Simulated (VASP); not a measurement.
A run of VASP 6.6.1:

INCAR

```
SYSTEM = Si
PREC = Accurate
ENCUT = 520
EDIFF = 1E-6
ISMEAR = 0
SIGMA = 0.15
LREAL = .FALSE.
LASPH = .TRUE.
NELM = 60
ALGO = Normal
ISIF = 2
LWAVE = .FALSE.
LCHARG = .FALSE.
NBANDS = 11
```

File KPOINTS:

```
regular mesh
0
G
  24 24 14
  0 0 0
```

POSCAR

```
Si
1.0
    2.6510666862      0.0000000000      0.0000000000
   -1.3255333431      2.2958910974      0.0000000000
    0.0000000000      0.0000000000      4.4736162773
Si
2
Direct
    0.3333333333      0.6666666667      0.2500000000
    0.6666666667      0.3333333333      0.7500000000
```

Potentials or basis: VASP PAW LDA potentials, release 64 (Si).

Run with:

```console
$ cat potpaw_LDA.64/Si/POTCAR > POTCAR
$ mpirun -np 1 vasp_std > vasp.out
```

Hardware: 1 thread of Intel(R) Xeon(R) 6975P-C (Granite Rapids), on a shared host.

Estimate the wall time of this run.

Run time: 34 s on 1 thread of Intel(R) Xeon(R) 6975P-C (Granite Rapids) (shared host), peak memory 0.21 GiB. Counts: scf iterations 9, k points 488.
